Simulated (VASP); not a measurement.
# SnSe2 in VASP: single point with PBE+D4

Aim: the single point of SnSe2 with PBE+D4.

Program: VASP 6.6.1. These are calculated values, not measurements. Logs are shortened: lines on timing, memory, paths and dates and some standing lists are left out, and cuts for length are marked.

## Step 1: The cell of the first run

The cell holds a slab with vacuum, 3 atoms: a = 3.761 Å, b = 3.761 Å, c = 24.000 Å, α = 90.00°, β = 90.00°, γ = 120.00°.

## Step 2: Single point, PBE+D4

The input, INCAR:

```
PREC = Accurate
ENCUT = 400
EDIFF = 1E-6
ISMEAR = 0
SIGMA = 0.04
LREAL = False
LASPH = True
NELM = 120
ALGO = Normal
ISIF = 2
LWAVE = False
LCHARG = False
LDIPOL = True
IDIPOL = 3
DIPOL = 0.5 0.5 0.388
GGA = PE
IVDW = 13
NBANDS = 20
GGA_COMPAT = False
NELMDL = -8
```

The input, KPOINTS:

```
Automatic mesh
0
Gamma
  12 12 1
```

The input, POSCAR:

```
SnSe2
1.0
    3.7611722416      0.0000000000      0.0000000000
   -1.8805861208      3.2572707092      0.0000000000
    0.0000000000      0.0000000000     24.0000000000
Se Sn
2 1
Direct
    0.3333333333      0.6666666667      0.3200761247
    0.6666666667      0.3333333333      0.4552752021
    0.0000000000      0.0000000000      0.3874143451
```

Potentials or basis: VASP PAW PBE potentials, release 64 (Se, Sn_d).

On the command line:

```
$ cat potpaw_PBE.64/Se/POTCAR potpaw_PBE.64/Sn_d/POTCAR > POTCAR
$ mpirun -np 1 vasp_std > vasp.out
```

OUTCAR:

```text
PREC = Accurate
   ENCUT = 400
   EDIFF = 1E-6
   ISMEAR = 0
   LREAL = False
   LASPH = True
   NELM = 120
   ISIF = 2
   GGA = PE
   IVDW = 13
   NELMDL = -8

 ion  position               nearest neighbor table
   1  0.333  0.667  0.320-   3 2.71   3 2.71   3 2.71
   2  0.667  0.333  0.455-   3 2.71   3 2.71   3 2.71
   3  0.000  0.000  0.387-   1 2.71   1 2.71   1 2.71   2 2.71   2 2.71   2 2.71

  LATTYP: Found a hexagonal cell.
 ALAT       =     3.7611722416
 C/A-ratio  =     6.3809893454

  Lattice vectors:

 A1 = (   3.7611722416,   0.0000000000,   0.0000000000)
 A2 = (  -1.8805861208,   3.2572707092,   0.0000000000)
 A3 = (   0.0000000000,   0.0000000000,  24.0000000000)

Analysis of symmetry for initial positions (statically):
=====================================================================
 Subroutine PRICEL returns:
 Original cell was already a primitive cell.

 Routine SETGRP: Setting up the symmetry group for a
 hexagonal supercell.

 Subroutine GETGRP returns: Found  6 space group operations
 (whereof  6 operations were pure point group operations)
 out of a pool of 24 trial point group operations.

The static configuration has the point symmetry C_3v.

Analysis of symmetry for dynamics (positions and initial velocities):
=====================================================================
 Subroutine PRICEL returns:
 Original cell was already a primitive cell.

 Routine SETGRP: Setting up the symmetry group for a
 hexagonal supercell.

 Subroutine GETGRP returns: Found  6 space group operations
 (whereof  6 operations were pure point group operations)
 out of a pool of 24 trial point group operations.

The dynamic configuration has the point symmetry C_3v.

 Subroutine INISYM returns: Found  6 space group operations
 (whereof  6 operations are pure point group operations),
 and found     1 'primitive' translations

----------------------------------------------------------------------------------------

                                     Primitive cell

  volume of cell :     294.0277

  direct lattice vectors                    reciprocal lattice vectors
     3.761172242  0.000000000  0.000000000     0.265874556  0.153502747  0.000000000
    -1.880586121  3.257270709  0.000000000     0.000000000  0.307005493  0.000000000
     0.000000000  0.000000000 24.000000000     0.000000000  0.000000000  0.041666667

  length of vectors
     3.761172242  3.761172242 24.000000000     0.307005493  0.307005493  0.041666667

[... 81 lines left out ...]
   NFREE  =      0    steps in history (QN), initial steepest desc. (CG)
   ISIF   =      2    stress and relaxation
   ISYM   =      2    0-nonsym 1-usesym 2-fastsym
   POTIM  = 0.5000    time-step for ionic-motion
   TEBEG  =    0.0;   TEEND  =   0.0 temperature during run
   PSTRESS=    0.0 pullay stress
   NELECT =      26.0000    total number of electrons
   NUPDOWN=      -1.0000    fix difference up-down
   EMIN   =  10.00;   EMAX   =-10.00  energy-range for DOS
   EFERMI =   0.00;   METHOD = LEGACY
   ISMEAR =     0;   SIGMA  =   0.04  broadening in eV -4-tet -1-fermi 0-gaus
   EFERMI_NEDOS =   21; number of points for ismear=-14 and -15
   IALGO  =     38    algorithm
   IMIX   =      4    mixing-type and parameters
     AMIX     =   0.40;   BMIX     =  1.00
     AMIX_MAG =   1.60;   BMIX_MAG =  1.00
  volume/ion in A,a.u.               =      98.01       661.40
  Fermi-wavevector in a.u.,A,eV,Ry     =   0.729351  1.378273  7.237656  0.531953
  Thomas-Fermi vector in A             =   1.821051
   LORBIT       =      0    0 simple, 1 ext, 2 COOP (PROOUT), +10 PAW based schemes
   GGA     = PE    functional components
   LHFCALC =     F    Hartree Fock is set to
   AEXX    =    0.0000 exact exchange contribution
   IVDW    =    13    specifies the selected vdW correction
   LEPSILON=     F    determine dielectric tensor
   LRPA    =     F    only Hartree local field effects (RPA)
 non-spin polarized calculation
 Gauss-broadening in eV      SIGMA  =   0.04
  energy-cutoff  :      400.00
  volume of cell :      294.03
 maximum number of plane-waves:      5400
 NGX is ok and might be reduce to    28
   NGX = 13   NGY = 13   NGZ = 79

 number of electron      25.9999987 magnetization

 dipolmoment           0.000000      0.000000      0.001823 electrons x Angstroem

 Free energy of the ion-electron system (eV)
  ---------------------------------------------------
  ext. energy  EPLUGINS =         0.00000000
  ---------------------------------------------------
  free energy    TOTEN  =       -11.81244719 eV

  energy without entropy =      -11.81244719  energy(sigma->0) =      -11.81244719

 E-fermi :  -2.9035     XC(G=0):  -2.9283

 val. band max:       -3.1673236631   @ k =   0.0833   0.0000   0.0000
 cond. band min:      -2.4835900962   @ k =   0.5000   0.0000   0.0000
 fundamental gap:      0.6837335669
 Fermi energy:        -2.9034723172

 k-point     1 :       0.0000    0.0000    0.0000
  band No.  band energies     occupation
      1     -24.4453      2.00000
      2     -24.4453      2.00000
      3     -24.3964      2.00000
      4     -24.3861      2.00000
      5     -24.3861      2.00000
      6     -16.9357      2.00000
[... 426 lines left out ...]
     19       5.5953      0.00000
     20       5.6281      0.00000

------------------------ aborting loop because EDIFF is reached ----------------------------------------

 vacuum level on the upper side and lower side of the slab       (xc-potential included)         0.004        -0.022

  DFT-D4 for vdW energy calculation

  Edisp (eV):   -0.90501

  FORCE on cell =-STRESS in cart. coord.  units (eV):
  Direction    XX          YY          ZZ          XY          YZ          ZX
  --------------------------------------------------------------------------------------
  -------------------------------------------------------------------------------------
  Total       0.94497     0.94497    -0.11189    -0.00000    -0.00000     0.00000
  in kB       5.14920     5.14920    -0.60969    -0.00000    -0.00000     0.00000
  external pressure =        3.23 kB  Pullay stress =        0.00 kB

 VOLUME and BASIS-vectors are now :
 -----------------------------------------------------------------------------
  energy-cutoff  :      400.00
  volume of cell :      294.03
      direct lattice vectors                 reciprocal lattice vectors
     3.761172242  0.000000000  0.000000000     0.265874556  0.153502747  0.000000000
    -1.880586121  3.257270709  0.000000000     0.000000000  0.307005493  0.000000000
     0.000000000  0.000000000 24.000000000     0.000000000  0.000000000  0.041666667

 POSITION                                       TOTAL-FORCE (eV/Angst)
 -----------------------------------------------------------------------------------
     -0.00000      2.17151      7.68183         0.000000     -0.000000     -0.023651
      1.88059      1.08576     10.92660        -0.000000      0.000000     -0.084852
      0.00000      0.00000      9.29794         0.000000     -0.000000      0.108503
 -----------------------------------------------------------------------------------
    total drift:                               -0.000000     -0.000000     -0.000093

  FREE ENERGIE OF THE ION-ELECTRON SYSTEM (eV)
  ---------------------------------------------------
  free  energy   TOTEN  =       -12.7174601825 eV

  energy  without entropy=      -12.7174601825  energy(sigma->0) =      -12.71746018

 vacuum level on the upper side and lower side of the slab         2.576         2.554
```

Run time: 3.4 min. Hardware: 1 thread of Intel Xeon 8481C, shared host; peak memory 0.34 GiB.

Results:

* Free energy: -12.7175 eV
* Largest force: 0.109 eV/Å
* Band gap on the k mesh: 0.68 eV (least direct gap 1.10 eV)
* Dispersion energy per atom: -0.302 eV

Forces on the atoms (eV/Å):
```
Se   0.000  0.000 -0.024
Se   0.000  0.000 -0.085
Sn   0.000  0.000  0.109
```

Levels at points of the mesh, in eV from the valence-band top:
| k point | band 10 | band 11 | band 12 | band 13 | band 14 | band 15 | band 16 | band 17 |
| --- | --- | --- | --- | --- | --- | --- | --- | --- |
| (0.00, 0.00, 0.00) | -0.44 | -0.44 | -0.05 | -0.05 | 1.68 | 3.22 | 4.69 | 4.69 |
| (0.50, 0.00, 0.00) | -2.58 | -2.24 | -0.97 | -0.42 | 0.68 | 4.01 | 5.06 | 5.40 |

Caveat: semilocal functionals underestimate gaps, and a narrow one can read as zero; spin-orbit coupling is left out, which moves the levels of the heavy elements.
